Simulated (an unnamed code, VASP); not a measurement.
Two plane-wave programs on CdTe

```
CELL_PARAMETERS angstrom
0.00000 3.29040 3.29040
3.29040 0.00000 3.29040
3.29040 3.29040 0.00000
ATOMIC_POSITIONS crystal
Cd 0.00000 0.00000 0.00000
Te 0.25000 0.25000 0.25000
```

Alike in both runs: task single point; functional r2SCAN; dispersion rVV10; k mesh 8 × 8 × 8; occupations gaussian, width 0.02 eV; no spin polarisation.

```csv
,VASP,unnamed code
version,VASP 6.6.1,unnamed code
potentials or method,"VASP PAW PBE potentials, release 64 (Cd, Te)","scalar-relativistic, plane waves, PAW"
plane-wave cutoff (eV),550,500
valence electrons in the cell,18,36
```

|  | VASP | unnamed code | unnamed code less VASP |
| --- | --- | --- | --- |
| gap on the k mesh at the Fermi level (eV) | 1.08 | 1.09 | +0.008 |
| least direct gap on the mesh (eV) | 1.08 | 1.09 | +0.008 |
| pressure (GPa) | -1.0 | -1.2 | -0.20 |

VASP's potentials were made for PBE, not for r2SCAN. VASP's potentials hold 18 valence electrons a cell and the unnamed code's 36, so a difference there can come from the potentials and not from the codes.

Spin-orbit coupling is off throughout.

How long it took:

|  | VASP | unnamed code |
| --- | --- | --- |
| wall time | not given | 12 s |
| run on | 1 core | 1 thread |
| processor | AMD EPYC (Zen 3) | Intel Xeon at 2.7 GHz |
| launch command | `mpirun -np 1 vasp_std > vasp.out` | `dft run input.yaml --threads 1 --pin off --max-ram 3072MiB --backend cpu --events-out ev --progress --plain --runs-dir out` |

Each time is that of a single run on a host shared with other jobs, which can slow it. A run may also have computed things that aren't shown. The unnamed code was a development build.
